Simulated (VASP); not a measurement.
# ZrB (P1) in VASP: single point with PBEsol

Aim: the single point of ZrB with PBEsol.

Program: VASP 6.6.1. These are calculated values, not measurements. Logs are shortened: lines on timing, memory, paths and dates and some standing lists are left out, and cuts for length are marked.

## Step 1: The cell of the first run

The typed cell holds 16 atoms: a = 6.989 Å, b = 6.989 Å, c = 6.989 Å, α = 60.00°, β = 60.00°, γ = 60.00°.

## Step 2: Single point, PBEsol

Input file INCAR:

```
SYSTEM = ZrB
  PREC = Accurate
  ENCUT = 520
  EDIFF = 1E-6
  ISMEAR = -1
  SIGMA = 0.05
  LREAL = Auto
  LASPH = .True.
  NELM = 100
  ALGO = Normal
  ISIF = 2
  LWAVE = .False.
  LCHARG = .False.
  GGA = PS
  NBANDS = 74
```

Input file KPOINTS:

```
Automatic mesh
0
Gamma
  4 4 4
  0.5 0.5 0.5
```

Input file POSCAR:

```
ZrB
1.0
   -4.9419275556      4.9419275556      0.0000000000
   -4.9419275556      0.0000000000      4.9419275556
    0.0000000000      4.9419275556      4.9419275556
Zr B
8 8
Direct
    0.5722871224      0.3984901595      0.0047508790
    0.0677122431      0.4115116980     -0.0036435176
    0.5408547515     -0.0737874030     -0.0398969831
    0.5042468697      0.5172800433      0.5056044371
   -0.0293175079      0.0354122957     -0.0539550604
    0.0525727051      0.4477563613      0.3914070933
    0.4622109439      0.0053556026      0.5057099627
    0.0064221905     -0.0921193188      0.4887056665
    0.8769707672      0.5374655881      0.7292182978
    0.2625848893      0.7017896278      0.8190993199
    0.7415310036      0.1964084842      0.6782301971
    0.7535852070      0.7610385741      0.2322501670
    0.1957918219      0.3334425650      0.6579102918
    0.2632759152      0.7359888341      0.0439024040
    0.7595718387      0.2850343280      0.3092793212
    0.2918923808      0.1150528804      0.2538074437
```

Potentials or basis: VASP PAW PBE potentials, release 64 (Zr_sv, B).

Started as:

```bash
$ cat potpaw_PBE.64/Zr_sv/POTCAR potpaw_PBE.64/B/POTCAR > POTCAR
$ mpirun -np 1 vasp_std > vasp.out
```

OUTCAR:

```text
SYSTEM = ZrB
   PREC = Accurate
   ENCUT = 520
   EDIFF = 1E-6
   ISMEAR = -1
   LREAL = Auto
   LASPH = .True.
   NELM = 100
   ISIF = 2
   GGA = PS

 ion  position               nearest neighbor table
   1  0.572  0.398  0.005-  14 2.29   9 2.30  10 2.52  15 2.63   5 2.68  11 2.73  16 2.80   7 3.19
                             6 3.24   4 3.38   3 3.44   2 3.48   2 3.51   3 3.59   4 3.74   6 3.88
   2  0.068  0.412  0.996-  13 2.32  15 2.34   9 2.39  16 2.41  10 2.46   6 2.84  12 2.92   5 3.23
                             4 3.30   3 3.36   1 3.48   1 3.51   8 3.51   8 3.54   3 3.65   4 3.80
   3  0.541  0.926  0.960-  11 2.36  16 2.41  12 2.47  14 2.56   7 3.22   8 3.28   2 3.36   5 3.40
                             4 3.41   1 3.44   1 3.59   2 3.65   5 3.71   8 3.72   4 3.72   7 3.85
   4  0.504  0.517  0.506-  15 2.14  11 2.19  12 2.44  10 2.50  13 2.56   8 3.19   7 3.27   2 3.30
                             6 3.32   1 3.38   3 3.41   3 3.72   7 3.73   1 3.74   2 3.80
   5  0.971  0.035  0.946-  14 2.17  10 2.43  12 2.45  11 2.53  13 2.60   1 2.68   9 2.90   2 3.23
                             7 3.27   3 3.40   6 3.45   8 3.55   8 3.59   6 3.68   3 3.71   7 3.74
   6  0.053  0.448  0.391-  13 2.16   9 2.30  12 2.39  16 2.42  14 2.57  11 2.79   2 2.84   7 3.06
                             1 3.24   4 3.32   8 3.44   5 3.45   8 3.64   5 3.68   1 3.88
   7  0.462  0.005  0.506-  16 2.22  13 2.46  10 2.55  12 2.57  15 2.92   6 3.06   1 3.19   3 3.22
                             5 3.27   4 3.27   8 3.46   8 3.64   4 3.73   5 3.74   3 3.85
   8  0.006  0.908  0.489-  11 2.39  15 2.41  16 2.45   9 2.61  10 2.97   4 3.19   3 3.28   6 3.44
                             7 3.46   2 3.51   2 3.54   5 3.55   5 3.59   6 3.64   7 3.64   3 3.72
   9  0.877  0.537  0.729-  13 1.92   1 2.30   6 2.30   2 2.39   8 2.61   5 2.90
  10  0.263  0.702  0.819-  14 1.71   5 2.43   2 2.46   4 2.50   1 2.52   7 2.55   8 2.97
  11  0.742  0.196  0.678-   4 2.19   3 2.36   8 2.39   5 2.53   1 2.73   6 2.79
  12  0.754  0.761  0.232-   6 2.39   4 2.44   5 2.45   3 2.47   7 2.57   2 2.92
  13  0.196  0.333  0.658-   9 1.92   6 2.16   2 2.32   7 2.46   4 2.56   5 2.60
  14  0.263  0.736  0.044-  10 1.71   5 2.17   1 2.29   3 2.56   6 2.57
  15  0.760  0.285  0.309-   4 2.14   2 2.34   8 2.41   1 2.63   7 2.92
  16  0.292  0.115  0.254-   7 2.22   3 2.41   2 2.41   6 2.42   8 2.45   1 2.80

  LATTYP: Found a face centered cubic cell.
 ALAT       =     9.8838551112

  Lattice vectors:

 A1 = (  -4.9419275556,   4.9419275556,   0.0000000000)
 A2 = (  -4.9419275556,   0.0000000000,   4.9419275556)
 A3 = (   0.0000000000,   4.9419275556,   4.9419275556)

Analysis of symmetry for initial positions (statically):
=====================================================================
 Subroutine PRICEL returns:
 Original cell was already a primitive cell.

 Routine SETGRP: Setting up the symmetry group for a
 face centered cubic supercell.

 Subroutine GETGRP returns: Found  1 space group operations
 (whereof  1 operations were pure point group operations)
 out of a pool of 48 trial point group operations.

The static configuration has the point symmetry C_1 .

[... 158 lines left out ...]
   IMIX   =      4    mixing-type and parameters
     AMIX     =   0.40;   BMIX     =  1.00
     AMIX_MAG =   1.60;   BMIX_MAG =  1.00
  volume/ion in A,a.u.               =      15.09       101.81
  Fermi-wavevector in a.u.,A,eV,Ry     =   1.296867  2.450724 22.883160  1.681865
  Thomas-Fermi vector in A             =   2.428296
   LORBIT       =      0    0 simple, 1 ext, 2 COOP (PROOUT), +10 PAW based schemes
   GGA     = PS    functional components
   LHFCALC =     F    Hartree Fock is set to
   AEXX    =    0.0000 exact exchange contribution
   IVDW    =     0    specifies the selected vdW correction
   LEPSILON=     F    determine dielectric tensor
   LRPA    =     F    only Hartree local field effects (RPA)
 non-spin polarized calculation
  energy-cutoff  :      520.00
  volume of cell :      241.39
 maximum number of plane-waves:      6520
 NGX is ok and might be reduce to    54
   NGX = 25   NGY = 25   NGZ = 25

 number of electron     120.0000000 magnetization

 Free energy of the ion-electron system (eV)
  ---------------------------------------------------
  ext. energy  EPLUGINS =         0.00000000
  ---------------------------------------------------
  free energy    TOTEN  =      -129.05480366 eV

  energy without entropy =     -128.98299593  energy(sigma->0) =     -129.01889980

 E-fermi :   7.9426     XC(G=0): -11.4162

 val. band max:        7.9424596448   @ k =   0.5000   0.3750   0.2500
 cond. band min:       7.9464086569   @ k =  -0.3750   0.2500   0.2500
 fundamental gap:      0.0039490121
 Fermi energy:         7.9426365991

 k-point     1 :       0.1250    0.1250    0.1250
  band No.  band energies     occupation
      1     -40.8099      2.00000
      2     -40.5423      2.00000
      3     -40.4769      2.00000
      4     -40.3104      2.00000
      5     -40.1103      2.00000
      6     -40.0752      2.00000
[... 1789 lines left out ...]
     71      10.1665      0.00000
     72      10.2996      0.00000

 [... further k-points ...]

 [bands above 72 left out]

------------------------ aborting loop because EDIFF is reached ----------------------------------------

  FORCE on cell =-STRESS in cart. coord.  units (eV):
  Direction    XX          YY          ZZ          XY          YZ          ZX
  --------------------------------------------------------------------------------------
  -------------------------------------------------------------------------------------
  Total      -13.3204597      2.8010833     -2.9499783     -2.6325996     -4.6284571      6.0356257
  in kB      -88.4118905     18.5916311    -19.5798918    -17.4733538    -30.7204593     40.0602600
  external PRESSURE =     -29.8000504 kB  Pullay stress =       0.0000000 kB

 VOLUME and BASIS-vectors are now :
 -----------------------------------------------------------------------------
  energy-cutoff  :      520.00
  volume of cell :      241.39
      direct lattice vectors                 reciprocal lattice vectors
    -4.941927556  4.941927556  0.000000000    -0.101175097  0.101175097 -0.101175097
    -4.941927556  0.000000000  4.941927556    -0.101175097 -0.101175097  0.101175097
     0.000000000  4.941927556  4.941927556     0.101175097  0.101175097  0.101175097

 POSITION                                       TOTAL-FORCE (eV/Angst)
 -----------------------------------------------------------------------------------
     -4.79751      2.85168      1.99279         0.805215     -1.089090      0.509491
     -2.36829      5.25855      6.95758        -0.785120     -0.368890      1.550403
     -7.25014      7.41762      9.32204         0.331278      0.687836      0.552388
     -5.04831      4.99061      5.05502         0.570093     -1.876027      1.801976
     -4.97205      9.47233      4.85029         0.433703     -0.872106     -0.478589
     -2.47259      2.19412      4.14708         1.053717     -2.703403      0.084788
[... 8 lines left out ...]
     -5.16237      5.28218      2.93705         0.986359      0.263515     -2.606625
     -2.01109      2.69681      1.82288        -0.315445     -0.799266     -0.535830
 -----------------------------------------------------------------------------------
    total drift:                                0.001754      0.000504      0.000252

  FREE ENERGIE OF THE ION-ELECTRON SYSTEM (eV)
  ---------------------------------------------------
  free  energy   TOTEN  =      -129.0548036593 eV

  energy  without entropy=     -128.9829959312  energy(sigma->0) =     -129.01889980
```

Wall time 57 min (1 thread of AMD EPYC 9R45 (Zen 5), shared host); peak memory 1.3 GiB.

Results:

| Quantity | Value |
| --- | --- |
| Free energy | -129.0548 eV |
| Pressure | -3.0 GPa |
| Largest force | 2.903 eV/Å |
| Band gap on the k mesh | zero (bands 60 and 61 overlap by 0.30 eV) |

Forces in eV/Å, atoms in the order of the input:
```
Zr   0.805 -1.089  0.509
Zr  -0.785 -0.369  1.550
Zr   0.331  0.688  0.552
Zr   0.570 -1.876  1.802
Zr   0.434 -0.872 -0.479
Zr   1.054 -2.703  0.085
Zr   0.117  2.069 -0.594
Zr  -1.036  0.808 -0.221
B   -1.154  1.484 -0.153
B   -0.560 -0.142 -0.366
B   -0.370  1.174 -0.605
B   -0.146 -0.732  0.227
B    0.447  1.044  1.315
B   -0.378  1.051 -0.480
B    0.986  0.264 -2.607
B   -0.315 -0.799 -0.536
```

Caveat: the stress differs along the axes, from -9 to 2 GPa; the atoms stand as in a frame of molecular dynamics; the PAW data sets were made with another functional, which shifts forces and pressure a little.
